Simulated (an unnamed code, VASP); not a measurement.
## Pb3Se: VASP beside the unnamed code

The input INCAR:

```
SYSTEM = Pb3Se
ALGO = Normal
EDIFF = 1E-7
EDIFFG = -0.01
ENCUT = 500
GGA = PE
GGA_COMPAT = .False.
IBRION = 2
ISIF = 3
ISMEAR = 0
LASPH = .True.
LCHARG = .False.
LREAL = .False.
LWAVE = .False.
NELM = 120
NELMIN = 4
NSW = 100
PREC = Accurate
SIGMA = 0.1
```

KPOINTS

```
k-points
0
Gamma
  8 8 8
  0 0 0
```

Contents of POSCAR:

```
Pb3Se
1.0
    5.8194759576      0.0000000000      0.0000000000
    0.0000000000      5.8194759576      0.0000000000
    0.0000000000      0.0000000000      5.8194759576
Pb Se
3 1
Direct
    0.5000000000      0.0000000000      0.0000000000
    0.0000000000      0.5000000000      0.0000000000
    0.0000000000      0.0000000000      0.5000000000
    0.0000000000      0.0000000000      0.0000000000
```

Input for the unnamed code:

```yaml
crystal:
  lattice:
    - [5.8194759576, 0.0, 0.0]
    - [0.0, 5.8194759576, 0.0]
    - [0.0, 0.0, 5.8194759576]
  atoms:
    - { symbol: Pb, position: [0.5, 0.0, 0.0] }
    - { symbol: Pb, position: [0.0, 0.5, 0.0] }
    - { symbol: Pb, position: [0.0, 0.0, 0.5] }
    - { symbol: Se, position: [0.0, 0.0, 0.0] }
basis:
  ecutwfc: 420
kpoints:
  mp_grid: { grid: [8, 8, 8] }
hamiltonian:
  xc: pbe
scf:
  occupations: { method: gaussian, width: 0.1 }
output:
  forces: true
  stress: true
  eigenvalues: true
relax:
  adjacent_minimum: "off"
  f_tol: 0.01
  max_steps: 80
  cell: { stress_tol: 0.05 }
```

Alike in both runs: task relaxation of cell and atoms; functional PBE; k mesh 8 × 8 × 8; occupations gaussian, width 0.1 eV; no spin polarisation.

|  | VASP | unnamed code |
| --- | --- | --- |
| version | VASP 6.6.1 | unnamed code |
| potentials or method | VASP PAW PBE potentials, release 64 (Pb_d, Se) | scalar-relativistic, plane waves, PAW |
| plane-wave cutoff (eV) | 500 | 420 |
| valence electrons in the cell | 48 | 58 |

```tsv
	VASP	unnamed code	unnamed code less VASP
gap on the k mesh at the Fermi level, each at its own relaxed structure (eV)	none	none	-
relaxed volume (Å³/atom)	49.27	49.27	0.000
relaxed length of the cell vector where the two differ most in proportion (Å)	5.819	5.819	0.0000
```

A gap of «none» marks a metal or a gap that the smearing closes. VASP's potentials hold 48 valence electrons a cell and the unnamed code's 58, so a difference there can come from the potentials and not from the codes.

Spin-orbit coupling is off throughout. Noted on VASP's run: the relaxation stopped at its first step, so nothing moved.

Cost of the runs:

- unnamed code: 29 s of wall time on 1 thread of an Arm Neoverse V2, started by `dft run input.yaml --threads 1 --pin off --max-ram 2560MiB --backend cpu --events-out ev --progress --plain --runs-dir out`.

Each run was timed once on a shared host, so it is rough. The unnamed code's time covers its whole relaxation, of 2 steps. The unnamed code was a development build.
